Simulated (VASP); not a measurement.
The system is O.

```
O
1.0
     0.00000    1.58639    1.58639
     1.58639    0.00000    1.58639
     1.58639    1.58639    0.00000
O
1
Cartesian
  0.0000 0.0000 0.0000
```

Base run:

* Program: VASP 6.6.1
* Functional: PBE
* Potentials or basis: VASP PAW PBE potentials, release 64 (O)
* Cutoff: 600 eV
* k mesh: 16 × 16 × 16
* Occupations: fermi-dirac, width 0.03 eV
* Spin: no spin polarisation

Its results: band gap on the k mesh zero (bands 3 and 4 overlap by 3.35 eV); pressure -0.5 GPa.

**Question.** The run is repeated on the same cell with these changes: functional from PBE to PBEsol. What comes out?

**Answer.** Band gap on the k mesh zero (bands 3 and 4 overlap by 3.41 eV); pressure -10.0 GPa.

PBEsol binds more tightly than PBE, so the same cell stands under less pressure.

Caveats: the cell stands under tension (at least some runs); the PAW data sets were made with another functional, which shifts forces and pressure a little (at least some runs).

Wall-clock times: PBE single point, 4.1 s; PBEsol single point, 4.5 s. They ran on one MPI rank of Intel Xeon 6975P-C (Granite Rapids). Launch command: `mpirun -np 1 vasp_std > vasp.out`. This isn't a like-for-like benchmark. The hosts were shared, so the times are rough.
